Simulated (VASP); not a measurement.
# PtS2 in VASP: single point with LDA

Aim: the single point of PtS2 with LDA.

Everything below comes from runs of VASP 6.6.1. Logs are shortened: lines on timing, memory, paths and dates and some standing lists are left out, and cuts for length are marked.

### Step 1. The cell of the first run

The cell holds a slab with vacuum, 3 atoms: a = 3.539 Å, b = 3.539 Å, c = 23.340 Å, α = 90.00°, β = 90.00°, γ = 120.00°.

### Step 2. Single point, LDA

INCAR reads:

```
PREC = Accurate
ENCUT = 400
EDIFF = 1E-6
ISMEAR = 0
SIGMA = 0.04
LREAL = False
LASPH = True
NELM = 120
ALGO = Normal
ISIF = 2
LWAVE = False
LCHARG = False
LDIPOL = True
IDIPOL = 3
DIPOL = 0.5 0.5 0.624
NBANDS = 18
GGA_COMPAT = False
NELMDL = -8
```

KPOINTS reads:

```
regular mesh
0
Gamma
  12 12 1
```

POSCAR reads:

```
PtS2
1.0
    3.5390006607      0.0000000000      0.0000000000
   -1.7695003304      3.0648644762      0.0000000000
    0.0000000000      0.0000000000     23.3400000000
S Pt
2 1
Direct
    0.0000000000      0.0000000000      0.5725320654
    0.3333333333      0.6666666667      0.6751976739
    0.6666666667      0.3333333333      0.6238796178
```

Potentials or basis: VASP PAW LDA potentials, release 64 (S, Pt).

Started as:

```bash
$ cat potpaw_LDA.64/S/POTCAR potpaw_LDA.64/Pt/POTCAR > POTCAR
$ mpirun -np 1 vasp_std > vasp.out
```

OUTCAR:

```text
PREC = Accurate
   ENCUT = 400
   EDIFF = 1E-6
   ISMEAR = 0
   LREAL = False
   LASPH = True
   NELM = 120
   ISIF = 2
   NELMDL = -8

 ion  position               nearest neighbor table
   1  0.000  0.000  0.573-   3 2.37   3 2.37   3 2.37
   2  0.333  0.667  0.675-   3 2.37   3 2.37   3 2.37
   3  0.667  0.333  0.624-   2 2.37   2 2.37   2 2.37   1 2.37   1 2.37   1 2.37

  LATTYP: Found a hexagonal cell.
 ALAT       =     3.5390006607
 C/A-ratio  =     6.5950821256

  Lattice vectors:

 A1 = (   3.5390006607,   0.0000000000,   0.0000000000)
 A2 = (  -1.7695003304,   3.0648644762,   0.0000000000)
 A3 = (   0.0000000000,   0.0000000000,  23.3400000000)

Analysis of symmetry for initial positions (statically):
=====================================================================
 Subroutine PRICEL returns:
 Original cell was already a primitive cell.

 Routine SETGRP: Setting up the symmetry group for a
 hexagonal supercell.

 Subroutine GETGRP returns: Found  6 space group operations
 (whereof  6 operations were pure point group operations)
 out of a pool of 24 trial point group operations.

The static configuration has the point symmetry C_3v.

Analysis of symmetry for dynamics (positions and initial velocities):
=====================================================================
 Subroutine PRICEL returns:
 Original cell was already a primitive cell.

 Routine SETGRP: Setting up the symmetry group for a
 hexagonal supercell.

 Subroutine GETGRP returns: Found  6 space group operations
 (whereof  6 operations were pure point group operations)
 out of a pool of 24 trial point group operations.

The dynamic configuration has the point symmetry C_3v.

 Subroutine INISYM returns: Found  6 space group operations
 (whereof  6 operations are pure point group operations),
 and found     1 'primitive' translations

----------------------------------------------------------------------------------------

                                     Primitive cell

  volume of cell :     253.1586

  direct lattice vectors                    reciprocal lattice vectors
     3.539000661  0.000000000  0.000000000     0.282565644  0.163139350  0.000000000
    -1.769500330  3.064864476  0.000000000     0.000000000  0.326278701  0.000000000
     0.000000000  0.000000000 23.340000000     0.000000000  0.000000000  0.042844901

  length of vectors
     3.539000661  3.539000661 23.340000000     0.326278701  0.326278701  0.042844901

  position of ions in fractional coordinates (direct lattice)
     0.000000000  0.000000000  0.572532065
     0.333333333  0.666666667  0.675197674
     0.666666667  0.333333333  0.623879618

  ion indices of the primitive-cell ions
   primitive index   ion index
                 1           1
                 2           2
                 3           3

----------------------------------------------------------------------------------------

 KPOINTS: regular mesh

Automatic generation of k-mesh.
 Grid dimensions read from file:
 generate k-points for:   12   12    1

 Generating k-lattice:

  Cartesian coordinates                     Fractional coordinates (reciprocal lattice)
     0.023547137  0.013594946  0.000000000     0.083333333 -0.000000000  0.000000000
     0.000000000  0.027189892  0.000000000     0.000000000  0.083333333  0.000000000
     0.000000000  0.000000000  0.042844901     0.000000000  0.000000000  1.000000000

  Length of vectors
     0.027189892  0.027189892  0.042844901

  Shift w.r.t. Gamma in fractional coordinates (k-lattice)
     0.000000000  0.000000000  0.000000000

 Subroutine IBZKPT returns following result:
 ===========================================

 Found     19 irreducible k-points:

 Following reciprocal coordinates:
            Coordinates               Weight
  0.000000  0.000000  0.000000      1.000000
  0.083333 -0.000000  0.000000      6.000000
  0.166667 -0.000000  0.000000      6.000000
  0.250000 -0.000000  0.000000      6.000000
  0.333333 -0.000000  0.000000      6.000000
  0.416667 -0.000000  0.000000      6.000000
[... 11 lines left out ...]
  0.333333  0.250000  0.000000     12.000000
  0.333333  0.333333  0.000000      2.000000
   k-points           NKPTS =     19   k-points in BZ     NKDIM =     19   number of bands    NBANDS=     18
   number of dos      NEDOS =    301   number of ions     NIONS =      3
   total plane-waves  NPLWV =  92160
   dimension x,y,z NGX =    24 NGY =   24 NGZ =  160
   dimension x,y,z NGXF=    48 NGYF=   48 NGZF=  320
   ions per type =               2   1
   NGX,Y,Z   is equivalent  to a cutoff of  11.27, 11.27, 11.40 a.u.
   NGXF,Y,Z  is equivalent  to a cutoff of  22.55, 22.55, 22.79 a.u.
 SYSTEM =  unknown system
   PREC   = accura    normal or accurate (medium, high low for compatibility)
   ISTART =      0    job   : 0-new  1-cont  2-samecut
   ICHARG =      2    charge: 1-file 2-atom 10-const
   ISPIN  =      1    spin polarized calculation?
   LNONCOLLINEAR =      F non collinear calculations
   LSORBIT =      F    spin-orbit coupling
   LASPH  =      T    aspherical Exc in radial PAW
   ENCUT  =  400.0 eV  29.40 Ry    5.42 a.u.   5.77  5.77 38.06*2*pi/ulx,y,z
   NELM   =    120;   NELMIN=  2; NELMDL= -8     # of ELM steps
   EDIFF  = 0.1E-05   stopping-criterion for ELM
   LREAL  =      F    real-space projection
[... 7 lines left out ...]
   TEBEG  =    0.0;   TEEND  =   0.0 temperature during run
   PSTRESS=    0.0 pullay stress
   NELECT =      22.0000    total number of electrons
   NUPDOWN=      -1.0000    fix difference up-down
   EMIN   =  10.00;   EMAX   =-10.00  energy-range for DOS
   EFERMI =   0.00;   METHOD = LEGACY
   ISMEAR =     0;   SIGMA  =   0.04  broadening in eV -4-tet -1-fermi 0-gaus
   EFERMI_NEDOS =   21; number of points for ismear=-14 and -15
   IALGO  =     38    algorithm
   IMIX   =      4    mixing-type and parameters
     AMIX     =   0.40;   BMIX     =  1.00
     AMIX_MAG =   1.60;   BMIX_MAG =  1.00
  volume/ion in A,a.u.               =      84.39       569.47
  Fermi-wavevector in a.u.,A,eV,Ry     =   0.725134  1.370304  7.154202  0.525819
  Thomas-Fermi vector in A             =   1.815779
   LORBIT       =      0    0 simple, 1 ext, 2 COOP (PROOUT), +10 PAW based schemes
   GGA     = CA    functional components
   LHFCALC =     F    Hartree Fock is set to
   AEXX    =    0.0000 exact exchange contribution
   IVDW    =     0    specifies the selected vdW correction
   LEPSILON=     F    determine dielectric tensor
   LRPA    =     F    only Hartree local field effects (RPA)
 non-spin polarized calculation
 Gauss-broadening in eV      SIGMA  =   0.04
  energy-cutoff  :      400.00
  volume of cell :      253.16
 maximum number of plane-waves:      4620
 NGX is ok and might be reduce to    24
   NGX = 11   NGY = 11   NGZ = 77

 dipolmoment           0.000000      0.000000      0.000016 electrons x Angstroem

 number of electron      21.9999990 magnetization

 dipolmoment           0.000000      0.000000     -0.000004 electrons x Angstroem

 Free energy of the ion-electron system (eV)
  ---------------------------------------------------
  ext. energy  EPLUGINS =         0.00000000
  ---------------------------------------------------
  free energy    TOTEN  =       -17.98499071 eV

  energy without entropy =      -17.98499071  energy(sigma->0) =      -17.98499071

 E-fermi :  -3.6579     XC(G=0):  -2.8714

 val. band max:       -3.8400623126   @ k =   0.1667   0.1667   0.0000
 cond. band min:      -2.1139107724   @ k =   0.2500  -0.0000   0.0000
 fundamental gap:      1.7261515402
 Fermi energy:        -3.6579495276

 k-point     1 :       0.0000    0.0000    0.0000
  band No.  band energies     occupation
      1     -18.1286      2.00000
      2     -15.6394      2.00000
      3      -9.7787      2.00000
      4      -9.7787      2.00000
      5      -9.2492      2.00000
      6      -6.9317      2.00000
[... 10 lines left out ...]
     17       2.6684      0.00000
     18       3.4779      0.00000

 k-point     2 :       0.0833   -0.0000    0.0000
  band No.  band energies     occupation
      1     -18.0370      2.00000
      2     -15.6674      2.00000
      3      -9.7598      2.00000
      4      -9.7205      2.00000
      5      -9.1691      2.00000
      6      -7.0687      2.00000
[... 10 lines left out ...]
     17       2.7903      0.00000
     18       3.5802      0.00000

 k-point     3 :       0.1667   -0.0000    0.0000
  band No.  band energies     occupation
      1     -17.7728      2.00000
      2     -15.7438      2.00000
      3      -9.6911      2.00000
      4      -9.5633      2.00000
      5      -8.9431      2.00000
      6      -7.5081      2.00000
[... 10 lines left out ...]
     17       3.1484      0.00000
     18       3.7589      0.00000

 k-point     4 :       0.2500   -0.0000    0.0000
  band No.  band energies     occupation
      1     -17.3722      2.00000
      2     -15.8464      2.00000
      3      -9.5871      2.00000
      4      -9.3635      2.00000
      5      -8.6888      2.00000
      6      -8.0893      2.00000
[... 270 lines left out ...]
      4      -9.2639      2.00000
      5      -8.6748      2.00000
      6      -7.7326      2.00000
[... 10 lines left out ...]
     17       5.4510      0.00000
     18       5.6692      0.00000

 k-point    18 :       0.3333    0.2500    0.0000
  band No.  band energies     occupation
      1     -16.1530      2.00000
      2     -16.0532      2.00000
      3      -9.8335      2.00000
      4      -9.2818      2.00000
      5      -8.7927      2.00000
      6      -7.5345      2.00000
[... 10 lines left out ...]
     17       5.4412      0.00000
     18       5.9016      0.00000

 k-point    19 :       0.3333    0.3333    0.0000
  band No.  band energies     occupation
      1     -16.0671      2.00000
      2     -16.0653      2.00000
      3      -9.4905      2.00000
      4      -9.3002      2.00000
      5      -9.2994      2.00000
      6      -7.4441      2.00000
[... 10 lines left out ...]
     17       5.4037      0.00000
     18       5.4797      0.00000

------------------------ aborting loop because EDIFF is reached ----------------------------------------

 vacuum level on the upper side and lower side of the slab       (xc-potential included)        -0.255        -0.256

  FORCE on cell =-STRESS in cart. coord.  units (eV):
  Direction    XX          YY          ZZ          XY          YZ          ZX
  --------------------------------------------------------------------------------------
  -------------------------------------------------------------------------------------
  Total       -0.6312337     -0.6312337     -0.0623444      0.0000000     -0.0000000     -0.0000000
  in kB       -3.9949192     -3.9949192     -0.3945622      0.0000000     -0.0000000     -0.0000000
  external PRESSURE =      -2.7948002 kB  Pullay stress =       0.0000000 kB

 VOLUME and BASIS-vectors are now :
 -----------------------------------------------------------------------------
  energy-cutoff  :      400.00
  volume of cell :      253.16
      direct lattice vectors                 reciprocal lattice vectors
     3.539000661  0.000000000  0.000000000     0.282565644  0.163139350  0.000000000
    -1.769500330  3.064864476  0.000000000     0.000000000  0.326278701  0.000000000
     0.000000000  0.000000000 23.340000000     0.000000000  0.000000000  0.042844901

 POSITION                                       TOTAL-FORCE (eV/Angst)
 -----------------------------------------------------------------------------------
      0.00000      0.00000     13.36290         0.000000      0.000000      0.017942
     -0.00000      2.04324     15.75911         0.000000     -0.000000     -0.011126
      1.76950      1.02162     14.56135        -0.000000     -0.000000     -0.006816
 -----------------------------------------------------------------------------------
    total drift:                                0.000000     -0.000000      0.000699

  FREE ENERGIE OF THE ION-ELECTRON SYSTEM (eV)
  ---------------------------------------------------
  free  energy   TOTEN  =       -17.9849907092 eV

  energy  without entropy=      -17.9849907092  energy(sigma->0) =      -17.98499071

 vacuum level on the upper side and lower side of the slab         2.436         2.435
```

Run time: 51 s. Hardware: 1 thread of Intel Xeon 8481C, shared host; peak memory 0.25 GiB.

Results:

```yaml
Free_energy: -17.9850 eV
Largest_force: 0.018 eV/Å
Band_gap_on_the_k_mesh: 1.73 eV (least direct gap 1.89 eV)
```

Forces in eV/Å, atoms in the order of the input:
```
S    0.000  0.000  0.018
S    0.000  0.000 -0.011
Pt   0.000  0.000 -0.007
```

Levels at points of the mesh, in eV from the valence-band top:
| k point | band 8 | band 9 | band 10 | band 11 | band 12 | band 13 | band 14 | band 15 |
| --- | --- | --- | --- | --- | --- | --- | --- | --- |
| (0.00, 0.00, 0.00) | -0.77 | -0.75 | -0.33 | -0.33 | 3.33 | 3.33 | 5.47 | 5.69 |
| (0.50, 0.00, 0.00) | -2.29 | -2.20 | -1.77 | -1.44 | 2.88 | 3.09 | 5.50 | 6.59 |

Caveat: spin-orbit coupling is left out, which moves the levels of the heavy elements.
